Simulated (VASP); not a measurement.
# IrO2 (P4_2/mnm) in VASP: single point with PBE

Aim: the single point of IrO2 with PBE.

All numbers are computed with VASP 6.6.1; they aren't measurements. Logs are shortened: lines on timing, memory, paths and dates and some standing lists are left out, and cuts for length are marked.

## 1. The cell of the first run

The structure is tetragonal, space group P4_2/mnm (No. 136). The conventional cell has a = 4.529 Å, b = 4.529 Å, c = 3.180 Å, α = 90.00°, β = 90.00°, γ = 90.00°. Ir (site symmetry mmm) has 6 O at 1.98 to 2.01 Å within 2.6 Å. O (site symmetry m2m) has 3 Ir at 1.98 to 2.01 Å and 1 O at 2.45 Å within 2.6 Å.

## 2. Single point, PBE

Input file INCAR:

```
PREC = Accurate
ENCUT = 700
EDIFF = 1E-6
ISMEAR = 0
SIGMA = 0.1
LREAL = False
LASPH = True
NELM = 120
ALGO = Normal
ISIF = 2
LWAVE = False
LCHARG = True
GGA = PE
LELF = True
LVHAR = True
NBANDS = 38
GGA_COMPAT = False
```

Input file KPOINTS:

```
Automatic mesh
0
Gamma
  8 8 12
```

Input file POSCAR:

```
IrO2
1.0
    4.5288198230      0.0000000000      0.0000000000
    0.0000000000      4.5288198230      0.0000000000
    0.0000000000      0.0000000000      3.1798360811
Ir O
2 4
Direct
    0.0000000000      0.0000000000      0.0000000000
    0.5000000000      0.5000000000      0.5000000000
    0.3084157490      0.3084157490      0.0000000000
    0.1915842510      0.8084157490      0.5000000000
    0.6915842510      0.6915842510      0.0000000000
    0.8084157490      0.1915842510      0.5000000000
```

Potentials or basis: VASP PAW PBE potentials, release 64 (Ir_sv_GW, O).

Command:

```sh
$ cat potpaw_PBE.64/Ir_sv_GW/POTCAR potpaw_PBE.64/O/POTCAR > POTCAR
$ mpirun -np 1 vasp_std > vasp.out
```

OUTCAR:

```text
PREC = Accurate
   ENCUT = 700
   EDIFF = 1E-6
   ISMEAR = 0
   LREAL = False
   LASPH = True
   NELM = 120
   ISIF = 2
   GGA = PE

 ion  position               nearest neighbor table
   1  0.000  0.000  0.000-   3 1.98   5 1.98   4 2.01   6 2.01   4 2.01   6 2.01
   2  0.500  0.500  0.500-   4 1.98   6 1.98   5 2.01   3 2.01   3 2.01   5 2.01
   3  0.308  0.308  0.000-   1 1.98   2 2.01   2 2.01
   4  0.192  0.808  0.500-   2 1.98   1 2.01   1 2.01
   5  0.692  0.692  0.000-   1 1.98   2 2.01   2 2.01
   6  0.808  0.192  0.500-   2 1.98   1 2.01   1 2.01

  LATTYP: Found a simple tetragonal cell.
 ALAT       =     4.5288198230
 C/A-ratio  =     0.7021334929

  Lattice vectors:

 A1 = (   4.5288198230,   0.0000000000,   0.0000000000)
 A2 = (   0.0000000000,   4.5288198230,   0.0000000000)
 A3 = (   0.0000000000,   0.0000000000,   3.1798360811)

Analysis of symmetry for initial positions (statically):
=====================================================================
 Subroutine PRICEL returns:
 Original cell was already a primitive cell.

 Routine SETGRP: Setting up the symmetry group for a
 simple tetragonal supercell.

 Subroutine GETGRP returns: Found 16 space group operations
 (whereof  8 operations were pure point group operations)
 out of a pool of 16 trial point group operations.

The static configuration has the point symmetry D_2h.
 The point group associated with its full space group is D_4h.

Analysis of symmetry for dynamics (positions and initial velocities):
=====================================================================
 Subroutine PRICEL returns:
 Original cell was already a primitive cell.

 Routine SETGRP: Setting up the symmetry group for a
 simple tetragonal supercell.

 Subroutine GETGRP returns: Found 16 space group operations
 (whereof  8 operations were pure point group operations)
 out of a pool of 16 trial point group operations.

The dynamic configuration has the point symmetry D_2h.
 The point group associated with its full space group is D_4h.

 Subroutine INISYM returns: Found 16 space group operations
 (whereof  8 operations are pure point group operations),
 and found     1 'primitive' translations

----------------------------------------------------------------------------------------

                                     Primitive cell

  volume of cell :      65.2191

  direct lattice vectors                    reciprocal lattice vectors
     4.528819823  0.000000000  0.000000000     0.220808078  0.000000000  0.000000000
     0.000000000  4.528819823  0.000000000     0.000000000  0.220808078  0.000000000
     0.000000000  0.000000000  3.179836081     0.000000000  0.000000000  0.314481619

  length of vectors
     4.528819823  4.528819823  3.179836081     0.220808078  0.220808078  0.314481619

  position of ions in fractional coordinates (direct lattice)
     0.000000000  0.000000000  0.000000000
     0.500000000  0.500000000  0.500000000
     0.308415749  0.308415749  0.000000000
     0.191584251  0.808415749  0.500000000
     0.691584251  0.691584251  0.000000000
     0.808415749  0.191584251  0.500000000

  ion indices of the primitive-cell ions
   primitive index   ion index
                 1           1
                 2           2
                 3           3
                 4           4
                 5           5
                 6           6

----------------------------------------------------------------------------------------

 KPOINTS: Automatic mesh

Automatic generation of k-mesh.
 Grid dimensions read from file:
 generate k-points for:    8    8   12

 Generating k-lattice:

  Cartesian coordinates                     Fractional coordinates (reciprocal lattice)
     0.027601010  0.000000000  0.000000000     0.125000000  0.000000000  0.000000000
     0.000000000  0.027601010  0.000000000     0.000000000  0.125000000  0.000000000
     0.000000000  0.000000000  0.026206802     0.000000000  0.000000000  0.083333333

  Length of vectors
     0.027601010  0.027601010  0.026206802

  Shift w.r.t. Gamma in fractional coordinates (k-lattice)
     0.000000000  0.000000000  0.000000000

 Subroutine IBZKPT returns following result:
 ===========================================

 Found    105 irreducible k-points:

 Following reciprocal coordinates:
            Coordinates               Weight
  0.000000  0.000000  0.000000      1.000000
  0.125000  0.000000  0.000000      4.000000
  0.250000  0.000000  0.000000      4.000000
  0.375000  0.000000  0.000000      4.000000
  0.500000  0.000000  0.000000      2.000000
  0.125000  0.125000  0.000000      4.000000
[... 16 lines left out ...]
  0.375000  0.125000  0.083333     16.000000
  0.500000  0.125000  0.083333      8.000000
 [... further k-points ...]
   k-points           NKPTS =    105   k-points in BZ     NKDIM =    105   number of bands    NBANDS=     38
   number of dos      NEDOS =    301   number of ions     NIONS =      6
   total plane-waves  NPLWV =  44800
   dimension x,y,z NGX =    40 NGY =   40 NGZ =   28
   dimension x,y,z NGXF=    80 NGYF=   80 NGZF=   56
   ions per type =               2   4
   NGX,Y,Z   is equivalent  to a cutoff of  14.68, 14.68, 14.64 a.u.
   NGXF,Y,Z  is equivalent  to a cutoff of  29.37, 29.37, 29.28 a.u.
 SYSTEM =  unknown system
   PREC   = accura    normal or accurate (medium, high low for compatibility)
   ISTART =      0    job   : 0-new  1-cont  2-samecut
   ICHARG =      2    charge: 1-file 2-atom 10-const
   ISPIN  =      1    spin polarized calculation?
   LNONCOLLINEAR =      F non collinear calculations
   LSORBIT =      F    spin-orbit coupling
   LASPH  =      T    aspherical Exc in radial PAW
   ENCUT  =  700.0 eV  51.45 Ry    7.17 a.u.   9.77  9.77  6.86*2*pi/ulx,y,z
   NELM   =    120;   NELMIN=  2; NELMDL= -5     # of ELM steps
   EDIFF  = 0.1E-05   stopping-criterion for ELM
   LREAL  =      F    real-space projection
   EDIFFG = 0.1E-04   stopping-criterion for IOM
   NSW    =      0    number of steps for IOM
   IBRION =     -1    ionic relax: 0-MD 1-quasi-New 2-CG
   NFREE  =      0    steps in history (QN), initial steepest desc. (CG)
   ISIF   =      2    stress and relaxation
   ISYM   =      2    0-nonsym 1-usesym 2-fastsym
   POTIM  = 0.5000    time-step for ionic-motion
   TEBEG  =    0.0;   TEEND  =   0.0 temperature during run
   PSTRESS=    0.0 pullay stress
   NELECT =      58.0000    total number of electrons
   NUPDOWN=      -1.0000    fix difference up-down
   EMIN   =  10.00;   EMAX   =-10.00  energy-range for DOS
   EFERMI =   0.00;   METHOD = LEGACY
   ISMEAR =     0;   SIGMA  =   0.10  broadening in eV -4-tet -1-fermi 0-gaus
   EFERMI_NEDOS =   21; number of points for ismear=-14 and -15
   IALGO  =     38    algorithm
   IMIX   =      4    mixing-type and parameters
     AMIX     =   0.40;   BMIX     =  1.00
     AMIX_MAG =   1.60;   BMIX_MAG =  1.00
  volume/ion in A,a.u.               =      10.87        73.35
  Fermi-wavevector in a.u.,A,eV,Ry     =   1.574318  2.975030 33.721744  2.478478
  Thomas-Fermi vector in A             =   2.675471
   LORBIT       =      0    0 simple, 1 ext, 2 COOP (PROOUT), +10 PAW based schemes
   GGA     = PE    functional components
   LHFCALC =     F    Hartree Fock is set to
   AEXX    =    0.0000 exact exchange contribution
   IVDW    =     0    specifies the selected vdW correction
   LEPSILON=     F    determine dielectric tensor
   LRPA    =     F    only Hartree local field effects (RPA)
 non-spin polarized calculation
 Gauss-broadening in eV      SIGMA  =   0.10
  energy-cutoff  :      700.00
  volume of cell :       65.22
 maximum number of plane-waves:      2796
 NGX is ok and might be reduce to    40

 number of electron      58.0000001 magnetization

 Free energy of the ion-electron system (eV)
  ---------------------------------------------------
  ext. energy  EPLUGINS =         0.00000000
  ---------------------------------------------------
  free energy    TOTEN  =       -43.66334051 eV

  energy without entropy =      -43.65038823  energy(sigma->0) =      -43.65686437

 E-fermi :   7.0224     XC(G=0): -12.1428

 val. band max:        7.0196241878   @ k =   0.3750   0.3750   0.1667
 cond. band min:       7.0240406196   @ k =   0.2500   0.0000   0.3333
 fundamental gap:      0.0044164318
 Fermi energy:         7.0223606414

 k-point     1 :       0.0000    0.0000    0.0000
  band No.  band energies     occupation
      1     -86.4742      2.00000
      2     -86.4728      2.00000
      3     -43.3694      2.00000
      4     -43.3694      2.00000
      5     -43.2636      2.00000
      6     -43.2496      2.00000
[... 30 lines left out ...]
     37      15.4862      0.00000
     38      18.6882      0.00000

 k-point     2 :       0.1250    0.0000    0.0000
  band No.  band energies     occupation
      1     -86.4742      2.00000
      2     -86.4728      2.00000
      3     -43.3692      2.00000
      4     -43.3692      2.00000
      5     -43.2630      2.00000
      6     -43.2501      2.00000
[... 30 lines left out ...]
     37      15.5571      0.00000
     38      18.5717      0.00000

 k-point     3 :       0.2500    0.0000    0.0000
  band No.  band energies     occupation
      1     -86.4741      2.00000
      2     -86.4729      2.00000
      3     -43.3688      2.00000
      4     -43.3688      2.00000
      5     -43.2615      2.00000
      6     -43.2516      2.00000
[... 30 lines left out ...]
     37      15.8024      0.00000
     38      18.2219      0.00000

 k-point     4 :       0.3750    0.0000    0.0000
  band No.  band energies     occupation
      1     -86.4738      2.00000
      2     -86.4733      2.00000
      3     -43.3684      2.00000
      4     -43.3683      2.00000
      5     -43.2592      2.00000
      6     -43.2539      2.00000
[... 30 lines left out ...]
     37      16.2674      0.00000
     38      17.6371      0.00000
[... 703 lines left out ...]
      4     -43.3680      2.00000
      5     -43.2676      2.00000
      6     -43.2589      2.00000
[... 30 lines left out ...]
     37      16.0564      0.00000
     38      18.1126      0.00000

 k-point    23 :       0.3750    0.1250    0.0833
  band No.  band energies     occupation
      1     -86.4736      2.00000
      2     -86.4731      2.00000
      3     -43.3686      2.00000
      4     -43.3679      2.00000
      5     -43.2656      2.00000
      6     -43.2608      2.00000
[... 30 lines left out ...]
     37      16.4553      0.00000
     38      17.6315      0.00000

 k-point    24 :       0.5000    0.1250    0.0833
  band No.  band energies     occupation
      1     -86.4733      2.00000
      2     -86.4733      2.00000
      3     -43.3682      2.00000
      4     -43.3682      2.00000
      5     -43.2632      2.00000
      6     -43.2632      2.00000
[... 30 lines left out ...]
     37      17.0295      0.00000
     38      17.0295      0.00000

 [... further k-points ...]

------------------------ aborting loop because EDIFF is reached ----------------------------------------

  FORCE on cell =-STRESS in cart. coord.  units (eV):
  Direction    XX          YY          ZZ          XY          YZ          ZX
  --------------------------------------------------------------------------------------
  -------------------------------------------------------------------------------------
  Total       -0.1439593     -0.1439593     -0.1291681     -0.0000000      0.0000000      0.0000000
  in kB       -3.5365142     -3.5365142     -3.1731535     -0.0000000      0.0000000      0.0000000
  external PRESSURE =      -3.4153939 kB  Pullay stress =       0.0000000 kB

 VOLUME and BASIS-vectors are now :
 -----------------------------------------------------------------------------
  energy-cutoff  :      700.00
  volume of cell :       65.22
      direct lattice vectors                 reciprocal lattice vectors
     4.528819823  0.000000000  0.000000000     0.220808078  0.000000000  0.000000000
     0.000000000  4.528819823  0.000000000     0.000000000  0.220808078  0.000000000
     0.000000000  0.000000000  3.179836081     0.000000000  0.000000000  0.314481619

 POSITION                                       TOTAL-FORCE (eV/Angst)
 -----------------------------------------------------------------------------------
      0.00000      0.00000      0.00000         0.000000      0.000000     -0.000000
      2.26441      2.26441      1.58992         0.000000      0.000000     -0.000000
      1.39676      1.39676      0.00000        -0.005309     -0.005309      0.000000
      0.86765      3.66117      1.58992         0.005309     -0.005309      0.000000
      3.13206      3.13206      0.00000         0.005309      0.005309     -0.000000
      3.66117      0.86765      1.58992        -0.005309      0.005309     -0.000000
 -----------------------------------------------------------------------------------
    total drift:                                0.000000      0.000000      0.000000

  FREE ENERGIE OF THE ION-ELECTRON SYSTEM (eV)
  ---------------------------------------------------
  free  energy   TOTEN  =       -43.6633405109 eV

  energy  without entropy=      -43.6503882317  energy(sigma->0) =      -43.65686437
```

Run time: 3.6 min. Hardware: 1 thread of Intel Xeon Platinum 8488C (Sapphire Rapids), shared host; peak memory 0.44 GiB.

Results:

```
Free energy            : -43.6633 eV
Pressure               : -0.3 GPa
Largest force          : 0.008 eV/Å
Band gap on the k mesh : zero (bands 29 and 30 overlap by 1.31 eV)
```

Forces in eV/Å, atoms in the order of the input:
```
Ir   0.000  0.000  0.000
Ir   0.000  0.000  0.000
O   -0.005 -0.005  0.000
O    0.005 -0.005  0.000
O    0.005  0.005  0.000
O   -0.005  0.005  0.000
```

Levels at points of the mesh, in eV from the Fermi level:
```
           k point  band 25  band 26  band 27  band 28  band 29  band 30  band 31  band 32  band 33  band 34
(0.00, 0.00, 0.00)    -2.36    -2.36    -2.31    -2.23    -2.16     0.72     1.20     4.09     4.09     4.11
(0.50, 0.00, 0.00)    -1.62    -1.62    -1.28    -1.28    -0.29    -0.29     3.52     3.52     3.53     3.53
(0.50, 0.50, 0.00)    -2.44    -2.44    -2.32    -2.32     0.20     0.20     2.42     2.42     4.07     4.07
(0.00, 0.00, 0.50)    -1.85    -1.85    -0.69    -0.69     0.24     0.24     2.24     2.24     2.71     2.71
(0.50, 0.00, 0.50)    -2.69    -2.69    -1.74    -1.74     0.52     0.52     1.09     1.09     4.48     4.48
(0.50, 0.50, 0.50)    -1.77    -1.77    -1.19    -1.19    -0.47    -0.47     2.19     2.19     3.16     3.16
```

Caveat: spin-orbit coupling is left out, which moves the levels of the heavy elements.
